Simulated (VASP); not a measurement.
## Ag2PdF2: single point with PBE

Ag2PdF2:

```
Pd F Ag
1.0
     0.00000    3.12016    0.00000
     4.72503    0.00000    0.00000
     2.36251    1.56008   -5.13331
Pd F Ag
1 2 2
Direct
  0.00000 0.00000 0.00000
  0.36270 0.86270 0.27460
  0.63730 0.13730 0.72540
  0.35758 0.35758 0.28484
  0.64242 0.64242 0.71516
```

- Program: VASP 6.6.1
- Task: single point
- Functional: PBE
- Potentials or basis: VASP PAW PBE potentials, release 64 (Pd, F, Ag)
- Cutoff: 520 eV
- k mesh: 8 × 8 × 8
- Occupations: methfessel-paxton, width 0.0288 eV
- Spin: no spin polarisation
- Dipole correction: no
- k mesh for the DOS: 12 × 12 × 12
- Occupations for the DOS: tetrahedron
- Further INCAR settings: ALGO = Normal; EDIFF = 1e-07; NBANDS = 31

- Valence electrons inside the program's atomic spheres: Pd 9.25; F 6.05; Ag 9.71

Levels at points of the mesh, in eV from the Fermi level:
```
           k point  band 20  band 21  band 22  band 23  band 24  band 25  band 26  band 27
(0.00, 0.00, 0.00)    -2.11    -1.59    -1.42    -1.15     0.28     2.66     4.21     5.36
(0.50, 0.00, 0.00)    -1.65    -1.50    -1.27    -0.08     1.67     2.76     3.90     4.88
(0.00, 0.50, 0.00)    -1.71    -1.41    -1.35    -0.10     0.26     0.80     2.86     4.00
(0.50, 0.50, 0.00)    -1.52    -1.46    -1.10    -0.06     1.40     3.74     4.56     5.26
(0.00, 0.00, 0.50)    -2.07    -1.58    -1.43    -0.59     0.26     0.37     4.39     5.38
```

It took 11 min on 1 thread of Intel(R) Xeon(R) Processor (Emerald Rapids), on a shared host, peak memory 0.66 GiB.
